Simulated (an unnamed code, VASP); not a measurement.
One calculation of AlCu3, two programs

```xyz
4
Lattice="2.5849 -3.6682 0.0000 2.5849 3.6682 0.0000 0.0000 0.0000 2.6628" Properties=species:S:1:pos:R:3 pbc="T T T"
Al    0.0000    0.0000    0.0000
Cu    1.2925    1.8341    1.3314
Cu    2.5849    0.0000    0.0000
Cu    1.2925   -1.8341    1.3314
```

Alike in both runs: task relaxation of cell and atoms; functional PBE; k mesh 12 × 12 × 18; occupations gaussian, width 0.1 eV; no spin polarisation.

|  | VASP | unnamed code |
| --- | --- | --- |
| version | VASP 6.6.1 | unnamed code |
| potentials or method | VASP PAW PBE potentials, release 64 (Al, Cu), cutoff 600 eV | scalar-relativistic, plane waves, PAW |
| valence electrons in the cell | 36 | 60 |

```csv
,VASP,unnamed code,unnamed code less VASP
"gap on the k mesh at the Fermi level, each at its own relaxed structure (eV)",none,none,-
relaxed volume (Å³/atom),12.67,12.62,-0.053
relaxed length of the cell vector where the two differ most (Å),4.346,4.341,-0.0051
```

A gap of «none» marks a metal or a gap that the smearing closes. VASP's potentials hold 36 valence electrons a cell and the unnamed code's 60, so a difference there can come from the potentials and not from the codes.

Run times:

|  | VASP | unnamed code |
| --- | --- | --- |
| wall time | not given | 275 s |
| run on | 1 core | 1 thread |
| processor | virtual AMD Turin | Intel Xeon 6975P-C (Granite Rapids) |
| launch command | `mpirun -np 1 vasp_std > vasp.out` | `dft run input.yaml --threads 1 --pin off --max-ram 2560MiB --backend cpu --events-out ev --progress --plain --runs-dir out` |

Each time is that of a single run on a shared host, so it is rough. The unnamed code's time covers its whole relaxation, of 11 steps. The unnamed code was a development build. These times show the scale of the cost.
